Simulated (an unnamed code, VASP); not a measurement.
## Two plane-wave programs on AlN

The input INCAR:

```
PREC = Accurate ; ENCUT = 1330
EDIFF = 1E-6 ; ISMEAR = 0
SIGMA = 0.05 ; LREAL = False
LASPH = True ; NELM = 120
ALGO = Normal ; ISIF = 2
LWAVE = False ; LCHARG = False
GGA = CA ; NBANDS = 16
GGA_COMPAT = False
```

Contents of KPOINTS:

```
Automatic mesh
0
Gamma
  9 9 6
```

File POSCAR:

```
AlN
1.0
    2.8504878489      0.0000000000      0.0000000000
   -1.4252439245      2.4685948904      0.0000000000
    0.0000000000      0.0000000000      5.9294870806
Al N
2 2
Direct
    0.3333333333      0.6666666667      0.0000000000
    0.6666666667      0.3333333333      0.5000000000
    0.3333333333      0.6666666667      0.3850000000
    0.6666666667      0.3333333333      0.8850000000
```

Input for the unnamed code:

```yaml
crystal:
  lattice:
    - [2.8504878489, 0.0, 0.0]
    - [-1.4252439245, 2.4685948904, 0.0]
    - [0.0, 0.0, 5.9294870806]
  atoms:
    - { symbol: Al, position: [0.3333333333, 0.6666666667, 0.0] }
    - { symbol: Al, position: [0.6666666667, 0.3333333333, 0.5] }
    - { symbol: "N", position: [0.3333333333, 0.6666666667, 0.385] }
    - { symbol: "N", position: [0.6666666667, 0.3333333333, 0.885] }
basis:
  ecutwfc: 420
kpoints:
  mp_grid: { grid: [9, 9, 6] }
hamiltonian:
  xc: lda
scf:
  occupations: { method: gaussian, width: 0.05 }
output:
  forces: true
  stress: true
  eigenvalues: true
```

Alike in both runs: task single point; functional LDA; k mesh 9 × 9 × 6; occupations gaussian, width 0.05 eV; no spin polarisation.

|  | VASP | unnamed code |
| --- | --- | --- |
| version | VASP 6.6.1 | unnamed code |
| potentials or method | VASP PAW LDA potentials, release 64 (Al, N_h) | scalar-relativistic, plane waves, PAW |
| plane-wave cutoff (eV) | 1330 | 420 |
| valence electrons in the cell | 16 | 16 |

|  | VASP | unnamed code | unnamed code less VASP |
| --- | --- | --- | --- |
| gap on the k mesh at the Fermi level (eV) | 1.83 | 1.85 | +0.020 |
| least direct gap on the mesh (eV) | 1.83 | 1.85 | +0.020 |
| pressure (GPa) | 15.7 | 14.8 | -0.91 |
| traceless stress, the component that is largest in VASP (GPa) | -60.23 | -59.31 | +0.920 |
| rms of the force components (eV/Å) | 0.446 | 0.401 | -0.0449 |

LDA's correlation is that of Perdew and Zunger in VASP and of Perdew and Wang (1992) in the unnamed code. Atom by atom the forces differ by 0.045 eV/Å (rms over components).
